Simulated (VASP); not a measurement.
Write the native input for VASP 6.6.1 that does the following.

```yaml
Task: single point
Functional: PBE
Dispersion: D3(BJ)
Potentials_or_basis: VASP PAW PBE potentials, release 64 (Ta_pv, Se, Te)
Cutoff: 400 eV
k_mesh: 15 × 15 × 1
Occupations: gaussian, width 0.1 eV
Spin: no spin polarisation
Dipole_correction: yes
Further_INCAR_settings: ALGO = Normal; EDIFF = 1e-06; NBANDS = 18; NELMDL = -8
```

The structure of TaTeSe lies in POSCAR:

```
TaTeSe
1.0
    3.4070000000      0.0000000000      0.0000000000
   -1.7035000000      2.9505485507      0.0000000000
    0.0000000000      0.0000000000     32.0000000000
Ta Se Te
1 1 1
Direct
    0.0000000000      0.0000000000      0.5032452122
    0.3333333333      0.6666666667      0.5540592090
    0.6666666667      0.3333333333      0.4427779590
```

One way to write it, as run:

INCAR

```
SYSTEM = TaTeSe
  ALGO = Normal
  DIPOL = 0.5 0.5 0.500
  EDIFF = 1E-6
  ENCUT = 400
  GGA = PE
  GGA_COMPAT = .FALSE.
  IDIPOL = 3
  ISIF = 2
  ISMEAR = 0
  IVDW = 12
  LASPH = .TRUE.
  LCHARG = .TRUE.
  LDIPOL = .TRUE.
  LELF = .TRUE.
  LREAL = .FALSE.
  LVACPOTAV = .TRUE.
  LVHAR = .TRUE.
  LWAVE = .FALSE.
  NBANDS = 18
  NELM = 120
  NELMDL = -8
  PREC = Accurate
  SIGMA = 0.1
```

KPOINTS

```
k-points
0
G
  15 15 1
  0 0 0
```

Potentials or basis: VASP PAW PBE potentials, release 64 (Ta_pv, Se, Te).

Command:

```sh
$ cat potpaw_PBE.64/Ta_pv/POTCAR potpaw_PBE.64/Se/POTCAR potpaw_PBE.64/Te/POTCAR > POTCAR
$ mpirun -np 1 vasp_std > vasp.out
```

It gave:

```yaml
Largest_force: 0.750 eV/Å
Band_gap_on_the_k_mesh: zero (an odd number of electrons rules out a gap without spin polarisation)
Dispersion_energy_per_atom: -0.368 eV
```

Caveat: spin-orbit coupling is left out, which moves the levels of the heavy elements; an odd number of electrons without spin polarisation forces a metal; a magnetic or distorted state may lie lower.

It took 2.7 min on 1 thread of Intel Xeon 8481C, on a shared host, peak memory 0.44 GiB.
